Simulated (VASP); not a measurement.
A run of VASP 6.6.1 is set up as follows.

File INCAR:

```
PREC     = Accurate       # precision mode
ENCUT    = 520            # plane-wave cutoff, eV
EDIFF    = 1E-7           # SCF threshold, eV
ISMEAR   = -1             # smearing method
SIGMA    = 0.01           # smearing width, eV
LREAL    = False          # projectors in reciprocal space
LASPH    = True           # aspherical terms in the spheres
NELM     = 120            # most SCF steps
ALGO     = Normal         # electronic algorithm
ISIF     = 2              # what is computed and relaxed
LWAVE    = False          # write WAVECAR
LCHARG   = False          # write CHGCAR
GGA      = PE             # functional
IBRION   = 2              # ionic algorithm
NSW      = 90             # ionic steps
EDIFFG   = -0.02          # ionic threshold
NELECT   = 170.0        
GGA_COMPAT= False        
NELMIN   = 4
```

KPOINTS

```
regular mesh
0
Gamma
  1 1 1
```

POSCAR

```
Hf6TaO16
1.0
    0.0000000000      5.0697034800      5.1017273300
    5.2943205200      0.0000000000      5.1017273300
    5.2943205200      5.0697034800      0.0000000000
Hf Ta O
6 1 16
Direct
    0.2383532100      0.0191625600      0.0193524200
    0.7815845100      0.9661471500      0.4968237400
    0.2316683400      0.0126675600      0.5054101900
    0.7205672100      0.5194469100      0.0131371000
    0.2435075500      0.4813998500      0.4891861800
    0.7531512100      0.9868629000      0.9805530900
    0.7379570000      0.5034840000      0.5295220000
    0.0184171800      0.3104585100      0.0966413500
    0.5426738800      0.8404727000      0.5249533900
    0.4080999800      0.4750466100      0.6595273000
    0.9124044600      0.9628086000      0.1680084500
    0.1656252700      0.3589029500      0.3379928000
    0.5788706100      0.9046652800      0.8490999100
    0.3409349400      0.6489043600      0.1218551200
    0.8409349400      0.1489043600      0.6218551200
    0.1578047100      0.8349273700      0.4041258500
    0.6281448800      0.3616944200      0.9090650600
    0.3989043600      0.0909349400      0.1383055800
    0.8989043600      0.5909349400      0.6383055800
    0.1646455200      0.1591831200      0.7323735300
    0.7280816900      0.6856029600      0.1772434600
    0.0904727000      0.7926738800      0.8419000200
    0.5776819600      0.2964654500      0.3676911500
```

Potentials or basis: VASP PAW PBE potentials, release 64 (Hf_pv, Ta_pv, O).

Launch:

```console
$ cat potpaw_PBE.64/Hf_pv/POTCAR potpaw_PBE.64/Ta_pv/POTCAR potpaw_PBE.64/O/POTCAR > POTCAR
$ mpirun -np 1 vasp_gam > vasp.out
```

(1) Estimate the energy gained by relaxing.

## Answers

(1) 303.5 meV/atom.

Caveat: the k points lie up to 1.06 Å⁻¹ apart; the cell carries a net charge on a neutralising background, which shifts energy and pressure.

The PBE relaxation behind this (23 atoms in its input) took 20 min of wall time on one MPI rank of AMD EPYC 7R43 (Zen 3). The host was shared with other jobs.
